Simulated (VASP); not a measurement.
Wanted: the native input for a VASP 6.6.1 run.

* Task: single point
* Functional: PBE
* Dispersion: D3(BJ)
* Potentials or basis: VASP PAW PBE potentials, release 64 (Hf_pv, S)
* Cutoff: 400 eV
* k mesh: 9 × 9 × 1
* Occupations: gaussian, width 0.05 eV
* Spin: no spin polarisation
* Dipole correction: yes
* Further INCAR settings: ALGO = Normal; EDIFF = 1e-06; NBANDS = 31; NELMDL = -8

The structure of HfS2 lies in POSCAR:

```
HfS2
1.0
    3.6183553018      0.0000000000      0.0000000000
   -1.8091776509      3.1335876113      0.0000000000
    0.0000000000      0.0000000000     23.3218276979
Hf S
2 4
Direct
    0.0000000000      0.0000000000      0.2553597858
   -0.3333333333      0.3333333333      0.5212443437
    0.3333333333      0.6666666667      0.3177672841
    0.6666666667      0.3333333333      0.1929522874
    0.0000000000      1.0000000000      0.5836518421
    0.3333333333      0.6666666667      0.4588368454
```

The input as run:

INCAR

```
SYSTEM = HfS2
ALGO     = Normal         ! electronic algorithm
DIPOL    = 0.5 0.5 0.388
EDIFF    = 1E-6           ! SCF threshold, eV
ENCUT    = 400            ! plane-wave cutoff, eV
GGA      = PE             ! functional
GGA_COMPAT= .FALSE.      
IDIPOL   = 3            
ISIF     = 2              ! what is computed and relaxed
ISMEAR   = 0              ! smearing method
IVDW     = 12             ! dispersion correction
LASPH    = .TRUE.         ! aspherical terms in the spheres
LCHARG   = .FALSE.        ! write CHGCAR
LDIPOL   = .TRUE.       
LREAL    = .FALSE.        ! projectors in reciprocal space
LWAVE    = .FALSE.        ! write WAVECAR
NBANDS   = 31             ! bands
NELM     = 120            ! most SCF steps
NELMDL   = -8           
PREC     = Accurate       ! precision mode
SIGMA    = 0.05           ! smearing width, eV
```

KPOINTS

```
k-points
0
G
  9 9 1
  0 0 0
```

Potentials or basis: VASP PAW PBE potentials, release 64 (Hf_pv, S).

Command:

```console
$ cat potpaw_PBE.64/Hf_pv/POTCAR potpaw_PBE.64/S/POTCAR > POTCAR
$ mpirun -np 1 vasp_std > vasp.out
```

Results of the run:

```yaml
Largest_force: 0.173 eV/Å
Band_gap_on_the_k_mesh: 1.13 eV (least direct gap 1.89 eV)
Dispersion_energy_per_atom: -0.268 eV
```

Caveat: spin-orbit coupling is left out, which moves the levels of the heavy elements.

Run time: 2.3 min on 1 thread of Intel Xeon 8259CL, on a shared host, peak memory 0.3 GiB.
